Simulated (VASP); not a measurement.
## ScTa: single point with PBE

Crystal: ScTa.

```
CELL_PARAMETERS angstrom
2.91693 0.00000 0.00000
0.00000 2.91693 0.00000
0.00000 0.00000 4.76116
ATOMIC_POSITIONS crystal
Sc 0.00000 0.00000 0.50000
Ta 0.50000 0.50000 0.00000
```

```yaml
Program: VASP 6.6.1
Task: single point
Functional: PBE
Potentials_or_basis: VASP PAW PBE potentials, release 64 (Sc_sv, Ta_pv)
Cutoff: 500 eV
k_mesh: 6 × 6 × 4
Occupations: gaussian, width 0.1 eV
Spin: no spin polarisation
```

```
Pressure               : 0.1 GPa
Band gap on the k mesh : zero (bands 11 and 12 overlap by 1.06 eV)
```

Stress tensor (GPa, compression positive):
```
-0.03  0.00  0.00
 0.00 -0.03  0.00
 0.00  0.00  0.39
```

Levels at points of the mesh, in eV from the Fermi level:
```
           k point  band 8  band 9  band 10  band 11  band 12  band 13  band 14  band 15
(0.00, 0.00, 0.00)   -6.66   -3.01    -2.02     0.64     1.31     1.89     1.89     2.44
(0.50, 0.00, 0.00)   -2.91   -1.39    -1.37    -0.56    -0.16     0.73     2.29     2.74
(0.50, 0.50, 0.00)   -3.21   -2.52    -1.87    -1.87     3.62     3.62     4.63     4.63
(0.00, 0.00, 0.50)   -5.39   -3.63    -1.67     0.04     0.05     1.22     3.11     3.11
(0.50, 0.00, 0.50)   -3.36   -2.91    -0.12     0.76     0.80     1.01     1.72     1.99
(0.50, 0.50, 0.50)   -2.66   -1.31    -0.70    -0.70     0.44     0.44     1.83     2.79
```

It took 15 s on 1 thread of Intel Xeon 8481C, on a shared host, peak memory 0.17 GiB.

Caveat: spin-orbit coupling is left out, which moves the levels of the heavy elements.
